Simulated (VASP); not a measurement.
Input of a VASP 6.6.1 run:

Contents of POSCAR:

```
PtSO
1.0
    3.3419073799      0.0000000000      0.0000000000
   -1.6709536899      2.8941766881      0.0000000000
    0.0000000000      0.0000000000     29.5033824832
Pt O S
1 1 1
Direct
    0.3333333333      0.6666666667      0.3043151448
    0.6666666667      0.3333333333      0.3459197958
    0.6666666667      0.3333333333      0.2649143652
```

The input INCAR.step1:

```
ALGO = Normal
DIPOL = 0.5 0.5 0.305
EDIFF = 1E-5
ENCUT = 580
GGA = PE
GGA_COMPAT = False
IDIPOL = 3
ISMEAR = 0
LASPH = True
LCHARG = False
LDIPOL = True
LREAL = False
LWAVE = True
NBANDS = 18
NELM = 120
NELMDL = -8
PREC = Accurate
SIGMA = 0.01
```

The input INCAR.step2:

```
ALGO = Normal
DIPOL = 0.5 0.5 0.305
EDIFF = 1E-6
ENCUT = 580
GGA_COMPAT = False
IDIPOL = 3
ISIF = 2
ISMEAR = 0
ISTART = 1
LASPH = True
LCHARG = False
LDIPOL = True
LMIXTAU = True
LREAL = False
LWAVE = False
METAGGA = R2SCAN
NBANDS = 18
NELM = 120
PREC = Accurate
SIGMA = 0.01
```

The input KPOINTS:

```
k-points
0
Gamma
  6 6 1
```

Potentials or basis: VASP PAW PBE potentials, release 64 (Pt, O, S).

Launch:

```console
$ cat potpaw_PBE.64/Pt/POTCAR potpaw_PBE.64/O/POTCAR potpaw_PBE.64/S/POTCAR > POTCAR
$ cp INCAR.step1 INCAR
$ mpirun -np 1 vasp_std > vasp.out
$ cp INCAR.step2 INCAR
$ mpirun -np 1 vasp_std > vasp.out
```

(1) Predict the band gap on the k mesh.

(2) Estimate the largest force.

Answers

(1) 0.68 eV (least direct gap 0.93 eV).

(2) 0.030 eV/Å.

Caveat: the PAW data sets were made with another functional, which shifts forces and pressure a little; spin-orbit coupling is left out, which moves the levels of the heavy elements.

Run time: the r2SCAN single point behind this (3 atoms in its input) needed 4.5 min of wall time on one MPI rank of Intel Xeon 8481C. The host was shared with other jobs.
